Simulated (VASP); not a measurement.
# MnO in VASP: settings compared, part 2 of 2

VASP 6.6.1. The steps go on from the part before.

### 4 Single point, PBEsol, collinear spin, ferromagnetic start (atoms moved at random)

INCAR

```
SYSTEM = MnO
PREC = Accurate
ENCUT = 520
EDIFF = 1E-6
ISMEAR = -1
SIGMA = 0.05
LREAL = .False.
LASPH = .True.
NELM = 150
ALGO = Normal
ISIF = 2
LWAVE = .False.
LCHARG = .False.
ISPIN = 2
MAGMOM = 4 4 0 0
LORBIT = 11
LMAXMIX = 4
GGA = PS
NBANDS = 31
```

KPOINTS

```
Automatic mesh
0
Gamma
  9 9 5
  0 0 0
```

POSCAR

```
MnO
1.0
    3.3717000000      0.0000000000      0.0000000000
   -1.6858500000      2.9199778539      0.0000000000
    0.0000000000      0.0000000000      5.3855000000
Mn O
2 2
Direct
    0.6513910000      0.3205990000      0.5031260000
    0.3373200000      0.6723690000      0.0120570000
    0.6649990000      0.3392700000      0.8767860000
    0.3208640000      0.6515760000      0.3727460000
```

Potentials or basis: VASP PAW PBE potentials, release 64 (Mn_pv, O).

Launch:

```
cat potpaw_PBE.64/Mn_pv/POTCAR potpaw_PBE.64/O/POTCAR > POTCAR
mpirun -np 1 vasp_std > vasp.out
```

OUTCAR:

```text
SYSTEM = MnO
   PREC = Accurate
   ENCUT = 520
   EDIFF = 1E-6
   ISMEAR = -1
   LREAL = .False.
   LASPH = .True.
   NELM = 150
   ISIF = 2
   ISPIN = 2
   LORBIT = 11
   GGA = PS

 ion  position               nearest neighbor table
   1  0.651  0.321  0.503-   3 2.01   4 2.06   4 2.08   4 2.08
   2  0.337  0.672  0.012-   4 1.94   3 2.06   3 2.08   3 2.09
   3  0.665  0.339  0.877-   1 2.01   2 2.06   2 2.08   2 2.09
   4  0.321  0.652  0.373-   2 1.94   1 2.06   1 2.08   1 2.08

  LATTYP: Found a hexagonal cell.
 ALAT       =     3.3717000000
 C/A-ratio  =     1.5972654744

  Lattice vectors:

 A1 = (   3.3717000000,   0.0000000000,   0.0000000000)
 A2 = (  -1.6858500000,   2.9199778539,   0.0000000000)
 A3 = (   0.0000000000,   0.0000000000,   5.3855000000)

Analysis of symmetry for initial positions (statically):
=====================================================================
 Subroutine PRICEL returns:
 Original cell was already a primitive cell.

 Routine SETGRP: Setting up the symmetry group for a
 hexagonal supercell.

 Subroutine GETGRP returns: Found  1 space group operations
 (whereof  1 operations were pure point group operations)
 out of a pool of 24 trial point group operations.

The static configuration has the point symmetry C_1 .

Analysis of symmetry for dynamics (positions and initial velocities):
=====================================================================
 Subroutine PRICEL returns:
 Original cell was already a primitive cell.

 Routine SETGRP: Setting up the symmetry group for a
 hexagonal supercell.

 Subroutine GETGRP returns: Found  1 space group operations
 (whereof  1 operations were pure point group operations)
 out of a pool of 24 trial point group operations.

The dynamic configuration has the point symmetry C_1 .

Analysis of structural, dynamic, and magnetic symmetry:
=====================================================================
 Subroutine PRICEL returns:
 Original cell was already a primitive cell.

[... 163 lines left out ...]
 val. band max:        5.7413031179   @ k =   0.1111   0.0000   0.0000
 cond. band min:       5.7580338737   @ k =   0.1111   0.0000   0.0000
 fundamental gap:      0.0167307558
 Fermi energy:         5.7517899942

 spin component 1

 k-point     1 :       0.0000    0.0000    0.0000
  band No.  band energies     occupation
      1     -44.7786      1.00000
      2     -44.7697      1.00000
      3     -44.7627      1.00000
      4     -44.6400      1.00000
      5     -44.6286      1.00000
      6     -44.6191      1.00000
[... 805 lines left out ...]
     30      15.3115      0.00000
     31      16.5584      0.00000

 [... further k-points ...]

 spin component 2

 k-point     1 :       0.0000    0.0000    0.0000
  band No.  band energies     occupation
      1     -40.1000      1.00000
      2     -40.0911      1.00000
      3     -40.0860      1.00000
      4     -39.9851      1.00000
      5     -39.9773      1.00000
      6     -39.9706      1.00000
[... 805 lines left out ...]
     30      17.1641      0.00000
     31      18.4009      0.00000

 [... further k-points ...]

------------------------ aborting loop because EDIFF is reached ----------------------------------------

  FORCE on cell =-STRESS in cart. coord.  units (eV):
  Direction    XX          YY          ZZ          XY          YZ          ZX
  --------------------------------------------------------------------------------------
  -------------------------------------------------------------------------------------
  Total       -0.2877059     -0.3591013      1.7563346     -0.1641667     -0.0558482     -0.0294025
  in kB       -8.6937025    -10.8510834     53.0717399     -4.9606787     -1.6875831     -0.8884658
  external PRESSURE =      11.1756513 kB  Pullay stress =       0.0000000 kB

 VOLUME and BASIS-vectors are now :
 -----------------------------------------------------------------------------
  energy-cutoff  :      520.00
  volume of cell :       53.02
      direct lattice vectors                 reciprocal lattice vectors
     3.371700000  0.000000000  0.000000000     0.296586292  0.171234175  0.000000000
    -1.685850000  2.919977854  0.000000000     0.000000000  0.342468351  0.000000000
     0.000000000  0.000000000  5.385500000     0.000000000  0.000000000  0.185683781

 POSITION                                       TOTAL-FORCE (eV/Angst)
 -----------------------------------------------------------------------------------
      1.65581      0.93614      2.70959         0.082774     -0.015742     -0.027246
      0.00383      1.96330      0.06493        -0.093885      0.015203     -1.028579
      1.67022      0.99066      4.72193         0.090227     -0.035770      0.224817
     -0.01660      1.90259      2.00742        -0.079116      0.036308      0.831008
 -----------------------------------------------------------------------------------
    total drift:                                0.000026      0.001339     -0.001530

  FREE ENERGIE OF THE ION-ELECTRON SYSTEM (eV)
  ---------------------------------------------------
  free  energy   TOTEN  =       -34.2617409232 eV

  energy  without entropy=      -34.2581159861  energy(sigma->0) =      -34.25992845

 total charge

# of ion       s       p       d       tot
------------------------------------------
    1        0.241   6.229   4.947  11.417
    2        0.247   6.240   4.958  11.445
    3        1.551   3.431   0.000   4.982
    4        1.551   3.451   0.000   5.002
--------------------------------------------------
tot          3.590  19.352   9.905  32.846

 magnetization (x)

# of ion       s       p       d       tot
------------------------------------------
    1        0.037   0.063   4.315   4.415
    2        0.037   0.064   4.286   4.387
    3        0.020   0.181   0.000   0.200
    4        0.019   0.180   0.000   0.198
--------------------------------------------------
tot          0.113   0.487   8.601   9.201
```

stdout:

```text
POSCAR found type information on POSCAR MnO
 POSCAR found :  2 types and       4 ions
 scaLAPACK will be used
 -----------------------------------------------------------------------------
|                                                                             |
|                                                                             |
|     You enforced a specific xc type in the INCAR file but a different       |
|     I HOPE YOU KNOW WHAT YOU ARE DOING!                                     |
|                                                                             |
 -----------------------------------------------------------------------------

 LDA part: xc-table for (Slater+PW92), standard interpolation
 POSCAR, INCAR and KPOINTS ok, starting setup
 FFT: planning ... GRIDC
 FFT: planning ... GRID_SOFT
 FFT: planning ... GRID
 WAVECAR not read
 entering main loop
```

It took 5 min on 1 thread of Intel Xeon 6975P-C (Granite Rapids), shared host; peak memory 0.54 GiB.

What came out:

```
Free energy                                           : -34.2617 eV
Pressure                                              : 1.1 GPa
Largest force                                         : 1.033 eV/Å
Band gap on the k mesh                                : zero (filled and empty bands overlap)
Net moment                                            : 9.99 μB per cell
Site moments                                          : Mn +4.42, +4.39; O +0.20 μB
Valence electrons inside the program's atomic spheres : Mn 11.42, 11.45; O 4.98, 5.00
```

Forces on the atoms (eV/Å):
```
Mn   0.083 -0.016 -0.027
Mn  -0.094  0.015 -1.029
O    0.090 -0.036  0.225
O   -0.079  0.036  0.831
```

Caveat: the cell differs from its parent crystal (atoms moved at random); the stress differs along the axes, from -1 to 5 GPa; the PAW data sets were made with another functional, which shifts forces and pressure a little; semilocal functionals often make such compounds metallic where correlation or magnetic order opens a gap, which also shifts bond lengths; the run started ferromagnetic, and an antiferromagnetic order may lie lower in energy.

### 5 Single point, r2SCAN, collinear spin, ferromagnetic start (12.99 Å³/atom)

This run uses another cell than the first one, of 12.99 Å³/atom.

POSCAR

```
MnO
1.0
    3.3490704591      0.0000000000      0.0000000000
   -1.6745352295      2.9003800966      0.0000000000
    0.0000000000      0.0000000000      5.3493546156
Mn O
2 2
Direct
    0.6666666667      0.3333333333      0.5109600000
    0.3333333333      0.6666666667      0.0109600000
    0.6666666667      0.3333333333      0.8754700000
    0.3333333333      0.6666666667      0.3754700000
```

INCAR.step1

```
SYSTEM = MnO
PREC = Accurate ; ENCUT = 660
ISMEAR = -1 ; SIGMA = 0.05
LREAL = .False. ; LASPH = .True.
NELM = 200 ; ISPIN = 2
MAGMOM = 4 4 0 0 ; LMAXMIX = 4
NBANDS = 31 ; GGA = PE
ALGO = Normal ; EDIFF = 1E-5
LWAVE = .True. ; LCHARG = .False.
GGA_COMPAT = .False.
```

INCAR.step2

```
SYSTEM = MnO
PREC = Accurate ; ENCUT = 660
EDIFF = 1E-6 ; ISMEAR = -1
SIGMA = 0.05 ; LREAL = .False.
LASPH = .True. ; NELM = 200
ALGO = Normal ; ISIF = 2
LWAVE = .False. ; LCHARG = .False.
ISPIN = 2 ; MAGMOM = 4 4 0 0
LORBIT = 11 ; LMAXMIX = 4
METAGGA = R2SCAN ; LMIXTAU = .True.
NBANDS = 31 ; ISTART = 1
GGA_COMPAT = .False.
```

KPOINTS

```
regular mesh
0
Gamma
  9 9 5
  0 0 0
```

Potentials or basis: VASP PAW PBE potentials, release 64 (Mn_pv, O).

Launch:

```
cat potpaw_PBE.64/Mn_pv/POTCAR potpaw_PBE.64/O/POTCAR > POTCAR
cp INCAR.step1 INCAR
mpirun -np 1 vasp_std > vasp.out
cp INCAR.step2 INCAR
mpirun -np 1 vasp_std > vasp.out
```

OUTCAR:

```text
SYSTEM = MnO
   PREC = Accurate
   ENCUT = 660
   EDIFF = 1E-6
   ISMEAR = -1
   LREAL = .False.
   LASPH = .True.
   NELM = 200
   ISIF = 2
   ISPIN = 2
   LORBIT = 11
   METAGGA = R2SCAN
   ISTART = 1

 ion  position               nearest neighbor table
   1  0.667  0.333  0.511-   3 1.95   4 2.06   4 2.06   4 2.06
   2  0.333  0.667  0.011-   4 1.95   3 2.06   3 2.06   3 2.06
   3  0.667  0.333  0.875-   1 1.95   2 2.06   2 2.06   2 2.06
   4  0.333  0.667  0.375-   2 1.95   1 2.06   1 2.06   1 2.06

  LATTYP: Found a hexagonal cell.
 ALAT       =     3.3490704591
 C/A-ratio  =     1.5972654744

  Lattice vectors:

 A1 = (   3.3490704591,   0.0000000000,   0.0000000000)
[... 1863 lines left out ...]
    -1.674535229  2.900380097  0.000000000     0.000000000  0.344782396  0.000000000
     0.000000000  0.000000000  5.349354616     0.000000000  0.000000000  0.186938439

 POSITION                                       TOTAL-FORCE (eV/Angst)
 -----------------------------------------------------------------------------------
      1.67454      0.96679      2.73331        -0.000000      0.000000     -0.795727
     -0.00000      1.93359      0.05863         0.000000      0.000000     -0.795727
      1.67454      0.96679      4.68320        -0.000000      0.000000      0.795727
     -0.00000      1.93359      2.00852         0.000000     -0.000000      0.795727
 -----------------------------------------------------------------------------------
    total drift:                               -0.000000     -0.000000      0.016280

  FREE ENERGIE OF THE ION-ELECTRON SYSTEM (eV)
  ---------------------------------------------------
  free  energy   TOTEN  =       -48.7288785586 eV

  energy  without entropy=      -48.7278339537  energy(sigma->0) =      -48.72835626

 total charge

# of ion       s       p       d       tot
------------------------------------------
    1        0.253   6.234   4.960  11.448
    2        0.253   6.234   4.960  11.448
    3        1.554   3.512   0.000   5.065
    4        1.554   3.512   0.000   5.065
--------------------------------------------------
tot          3.614  19.492   9.921  33.026

 magnetization (x)

# of ion       s       p       d       tot
------------------------------------------
    1        0.032   0.060   4.383   4.476
    2        0.032   0.060   4.383   4.476
    3        0.022   0.177   0.000   0.199
    4        0.022   0.177   0.000   0.199
--------------------------------------------------
tot          0.108   0.474   8.766   9.349
```

It took 11 min on 1 thread of Oxide Virtual Turin-like, shared host; peak memory 0.27 GiB.

What came out:

```
Free energy                                           : -48.7289 eV
Pressure                                              : 7.0 GPa
Largest force                                         : 0.796 eV/Å
Band gap on the k mesh                                : 0.11 eV
Net moment                                            : 10.00 μB per cell
Site moments                                          : Mn +4.48; O +0.20 μB
Valence electrons inside the program's atomic spheres : Mn 11.45; O 5.07
```

Forces on the atoms (eV/Å):
```
Mn   0.000  0.000 -0.796
Mn   0.000  0.000 -0.796
O    0.000  0.000  0.796
O    0.000  0.000  0.796
```

Stress tensor (GPa, compression positive):
```
 3.79  0.00  0.00
 0.00  3.79  0.00
 0.00  0.00 13.49
```

Levels at points of the mesh, in eV from the valence-band top:
Spin up:
```
           k point  band 20  band 21  band 22  band 23  band 24  band 25  band 26  band 27  band 28  band 29
(0.00, 0.00, 0.00)    -1.12    -1.12    -1.07     0.00     0.00     0.11     4.39     6.25    12.48    12.48
```
Spin down:
| k point | band 10 | band 11 | band 12 | band 13 | band 14 | band 15 | band 16 | band 17 | band 18 | band 19 |
| --- | --- | --- | --- | --- | --- | --- | --- | --- | --- | --- |
| (0.00, 0.00, 0.00) | -5.07 | -4.91 | -4.91 | -4.71 | -4.71 | 0.55 | 2.16 | 2.16 | 2.21 | 3.06 |

Caveat: the stress differs along the axes, from 4 to 13 GPa; the PAW data sets were made with another functional, which shifts forces and pressure a little; the run started ferromagnetic, and an antiferromagnetic order may lie lower in energy. A k mesh can miss the band edges.

### 6 Single point, r2SCAN, collinear spin, ferromagnetic start (13.79 Å³/atom)

This run uses another cell than the first one, of 13.79 Å³/atom.

POSCAR

```
MnO
1.0
    3.4160695619      0.0000000000      0.0000000000
   -1.7080347809      2.9584030216      0.0000000000
    0.0000000000      0.0000000000      5.4563699693
Mn O
2 2
Direct
    0.6666666667      0.3333333333      0.5109600000
    0.3333333333      0.6666666667      0.0109600000
    0.6666666667      0.3333333333      0.8754700000
    0.3333333333      0.6666666667      0.3754700000
```

INCAR.step1

```
SYSTEM = MnO
ALGO = Normal
EDIFF = 1E-5
ENCUT = 660
GGA = PE
GGA_COMPAT = .False.
ISMEAR = -1
ISPIN = 2
LASPH = .True.
LCHARG = .False.
LMAXMIX = 4
LREAL = .False.
LWAVE = .True.
MAGMOM = 4 4 0 0
NBANDS = 31
NELM = 200
PREC = Accurate
SIGMA = 0.05
```

INCAR.step2

```
SYSTEM = MnO
ALGO = Normal
EDIFF = 1E-6
ENCUT = 660
GGA_COMPAT = .False.
ISIF = 2
ISMEAR = -1
ISPIN = 2
ISTART = 1
LASPH = .True.
LCHARG = .False.
LMAXMIX = 4
LMIXTAU = .True.
LORBIT = 11
LREAL = .False.
LWAVE = .False.
MAGMOM = 4 4 0 0
METAGGA = R2SCAN
NBANDS = 31
NELM = 200
PREC = Accurate
SIGMA = 0.05
```

KPOINTS

```
k-points
0
Gamma
  9 9 5
  0 0 0
```

Potentials or basis: VASP PAW PBE potentials, release 64 (Mn_pv, O).

Launch:

```
cat potpaw_PBE.64/Mn_pv/POTCAR potpaw_PBE.64/O/POTCAR > POTCAR
cp INCAR.step1 INCAR
mpirun -np 1 vasp_std > vasp.out
cp INCAR.step2 INCAR
mpirun -np 1 vasp_std > vasp.out
```

Wall time 11 min (1 thread of Oxide Virtual Turin-like, shared host); peak memory 0.3 GiB.

It converged, with:

```
Free energy                                           : -48.7885 eV
Pressure                                              : -1.2 GPa
Largest force                                         : 0.638 eV/Å
Band gap on the k mesh                                : 0.11 eV
Net moment                                            : 10.00 μB per cell
Site moments                                          : Mn +4.50; O +0.18 μB
Valence electrons inside the program's atomic spheres : Mn 11.38; O 5.04
```

Forces on the atoms (eV/Å):
```
Mn   0.000  0.000 -0.638
Mn   0.000  0.000 -0.638
O    0.000  0.000  0.638
O    0.000  0.000  0.638
```

Stress tensor (GPa, compression positive):
```
-3.55  0.00  0.00
 0.00 -3.55  0.00
 0.00  0.00  3.46
```

Levels at points of the mesh, in eV from the valence-band top:
Spin up:
```tsv
k point	band 21	band 22	band 23	band 24	band 25	band 26	band 27	band 28
(0.00, 0.00, 0.00)	-1.04	-0.92	0.00	0.00	0.11	4.34	6.20	12.22
```
Spin down:
```
           k point  band 11  band 12  band 13  band 14  band 15  band 16  band 17  band 18
(0.00, 0.00, 0.00)    -4.40    -4.40    -4.24    -4.24     0.65     2.40     2.40     2.42
```

Caveat: the stress differs along the axes, from -4 to 3 GPa; the PAW data sets were made with another functional, which shifts forces and pressure a little; the run started ferromagnetic, and an antiferromagnetic order may lie lower in energy.

### 7 Summary

| level | cell | k mesh | cutoff (eV) | grid for exact exchange (PRECFOCK) | share of exact exchange | gap on the mesh (eV) | pressure (GPa) | moment (μB) | largest force (eV/Å) |
| --- | --- | --- | --- | --- | --- | --- | --- | --- | --- |
| r2SCAN-based global hybrid with 50 % exact exchange | a = 3.372, b = 3.372, c = 5.386 Å, angles 90.0, 90.0, 120.0°, 4 atoms, atomic positions A | 5 × 5 × 3 | 520 | Normal | 0.5 | 4.00 | 4.2 | 10.00 | 0.95 |
| PBEsol | a = 3.372, b = 3.372, c = 5.386 Å, angles 90.0, 90.0, 120.0°, 4 atoms, atomic positions B | 9 × 9 × 5 | 520 | - | - | none | 1.1 | 9.99 | 1.03 |
| r2SCAN | a = 3.349, b = 3.349, c = 5.349 Å, angles 90.0, 90.0, 120.0°, 4 atoms, atomic positions A | 9 × 9 × 5 | 660 | - | - | 0.11 | 7.0 | 10.00 | 0.80 |
| r2SCAN | a = 3.416, b = 3.416, c = 5.456 Å, angles 90.0, 90.0, 120.0°, 4 atoms, atomic positions A | 9 × 9 × 5 | 660 | - | - | 0.11 | -1.2 | 10.00 | 0.64 |

Alike in all rows: task single point; potentials or basis VASP PAW PBE potentials, release 64 (Mn_pv, O); spin collinear, ferromagnetic start; smearing fermi-dirac 0.05 eV.

Caveats: some runs use coarse meshes; the PAW data sets were made with another functional, which shifts forces and pressure a little; the run started ferromagnetic, and an antiferromagnetic order may lie lower in energy; the stress differs along the axes, from -1 to 5 GPa (at least some runs); semilocal functionals often make such compounds metallic where correlation or magnetic order opens a gap, which also shifts bond lengths (at least some runs); the stress differs along the axes, from 4 to 13 GPa (at least some runs); the stress differs along the axes, from -4 to 3 GPa (at least some runs).

Absolute energies hang on the potentials; compare differences alone.

The gap in the log of VASP goes by the Fermi energy; the results here count the filled bands.